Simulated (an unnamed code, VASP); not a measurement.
# LiCl: VASP beside the unnamed code

```xyz
2
Lattice="0.0000 2.5560 2.4538 2.5560 0.0000 2.4538 2.5560 2.5560 0.0000" Properties=species:S:1:pos:R:3 pbc="T T T"
Li    0.0000    0.0000    0.0000
Cl    2.5560    2.5560    2.4538
```

Change from the starting cell: uniaxial_z strain -4.0%.

Alike in both runs: task single point; functional HSE06; k mesh 6 × 6 × 6; no spin polarisation.

```csv
,VASP,unnamed code
version,VASP 6.6.1,unnamed code
potentials or method,"VASP PAW PBE potentials, release 64 (Li_sv, Cl)","plane waves, PAW"
plane-wave cutoff (eV),520,420
occupations,"gaussian, width 0.01 eV",fixed
valence electrons in the cell,10,10
```

|  | VASP | unnamed code | unnamed code less VASP |
| --- | --- | --- | --- |
| gap on the k mesh at the Fermi level (eV) | 8.01 | 8.00 | -0.007 |

The unnamed code's warnings: stress exchange threshold loose, stress scf threshold loose.

Noted on VASP's run: the cutoff is under 1.25 times that of the potentials, so the pressure is a little rough.

Run times:

- unnamed code: 17 s of wall time on 2 threads of an Arm Neoverse V2, started by `dft run input.yaml --threads 2 --pin off --max-ram 2211MiB --backend cpu --events-out ev --progress --plain --runs-dir out`.

Each run was timed once on a shared host, so it is rough. A time includes anything else that the run computed. The unnamed code was a development build. These times show the scale of the cost.
